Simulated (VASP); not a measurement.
MgSe, 2 atoms in the cell. The structure is tetragonal, space group I-4m2 (No. 119). The conventional cell has a = 4.240 Å, b = 4.240 Å, c = 5.850 Å, α = 90.00°, β = 90.00°, γ = 90.00°. Mg (site symmetry -4m2) has 4 Se at 2.58 Å within 3.4 Å. Within 3.4 Å of Se (site symmetry -4m2) lie 4 Mg at 2.58 Å. 

* Program: VASP 6.6.1
* Task: G0W0 quasiparticle levels
* Functional: PBEsol
* Potentials or basis: VASP PAW PBE potentials, release 64 (Mg_GW, Se_GW)
* Cutoff: 500 eV
* k mesh: 4 × 4 × 4
* Occupations: gaussian, width 0.01 eV
* Spin: no spin polarisation
* Dipole correction: no
* GW scheme: G0W0
* GW iterations: 1
* Cutoff of the response function: 180
* Frequency points: 96
* Empty bands: 288
* Further INCAR settings: ALGO = EVGW0; EDIFF = 1e-08; NBANDS = 292

Potentials or basis: VASP PAW PBE potentials, release 64 (Mg_GW, Se_GW).

Launch:

```sh
$ cat potpaw_PBE.64/Mg_GW/POTCAR potpaw_PBE.64/Se_GW/POTCAR > POTCAR
$ cp INCAR.step1 INCAR
$ mpirun -np 1 vasp_std > vasp.out
$ cp INCAR.step2 INCAR
$ mpirun -np 1 vasp_std > vasp.out
$ cp INCAR.step3 INCAR
$ mpirun -np 1 vasp_std > vasp.out
```

Hardware: 1 thread of Intel Xeon 8259CL (shared host).

**Question.** Estimate the wall time of this run.

**Answer.** It took 19 min on 1 thread of Intel Xeon 8259CL (shared host), peak memory 0.87 GiB. Counts: k points 13.
